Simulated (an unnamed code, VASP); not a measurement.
# One calculation of TaN, two programs

Contents of INCAR:

```
SYSTEM = TaN
  ALGO = Normal
  EDIFF = 1E-6
  ENCUT = 600
  GGA = PE
  GGA_COMPAT = .False.
  ISIF = 2
  ISMEAR = 0
  LASPH = .True.
  LCHARG = .False.
  LREAL = .False.
  LWAVE = .False.
  NBANDS = 15
  NELM = 120
  PREC = Accurate
  SIGMA = 0.1
```

Contents of KPOINTS:

```
k-points
0
Gamma
  18 18 18
  0 0 0
```

File POSCAR:

```
TaN
1.0
    0.0000000000      2.0271802429      2.0271802429
    2.0271802429      0.0000000000      2.0271802429
    2.0271802429      2.0271802429      0.0000000000
Ta N
1 1
Direct
    0.0000000000      0.0000000000      0.0000000000
    0.5000000000      0.5000000000      0.5000000000
```

Input for the unnamed code:

```yaml
crystal:
  lattice:
    - [0.0, 2.0271802429, 2.0271802429]
    - [2.0271802429, 0.0, 2.0271802429]
    - [2.0271802429, 2.0271802429, 0.0]
  atoms:
    - { symbol: Ta, position: [0.0, 0.0, 0.0] }
    - { symbol: "N", position: [0.5, 0.5, 0.5] }
basis:
  ecutwfc: 420
kpoints:
  mp_grid: { grid: [18, 18, 18] }
hamiltonian:
  xc: pbe
scf:
  occupations: { method: gaussian, width: 0.1 }
output:
  forces: true
  stress: true
  eigenvalues: true
```

Alike in both runs: task single point; functional PBE; k mesh 18 × 18 × 18; occupations gaussian, width 0.1 eV; no spin polarisation.

|  | VASP | unnamed code |
| --- | --- | --- |
| version | VASP 6.6.1 | unnamed code |
| potentials or method | VASP PAW PBE potentials, release 64 (Ta_pv, N), cutoff 600 eV | scalar-relativistic, plane waves, PAW |
| valence electrons in the cell | 16 | 18 |

```tsv
	VASP	unnamed code	unnamed code less VASP
gap on the k mesh at the Fermi level (eV)	none	none	-
pressure (GPa)	152.0	148.8	-3.10
```

A gap of «none» marks a metal or a gap that the smearing closes. Both programs put the cell under a high pressure, so it lies far from rest at this level. VASP's potentials hold 16 valence electrons a cell and the unnamed code's 18, so a difference there can come from the potentials and not from the codes.

Spin-orbit coupling is off throughout. Noted on VASP's run: the cell as given lies far from equilibrium.

How long it took:

- unnamed code: 8 s of wall time on 1 thread (processor not recorded), started by `dft run input.yaml --threads 1 --pin off --max-ram 1331MiB --backend cpu --events-out ev --progress --plain --runs-dir out`.

Each run was timed once on a shared host, so it is rough. A run may also have computed things that aren't shown. The unnamed code was a development build.
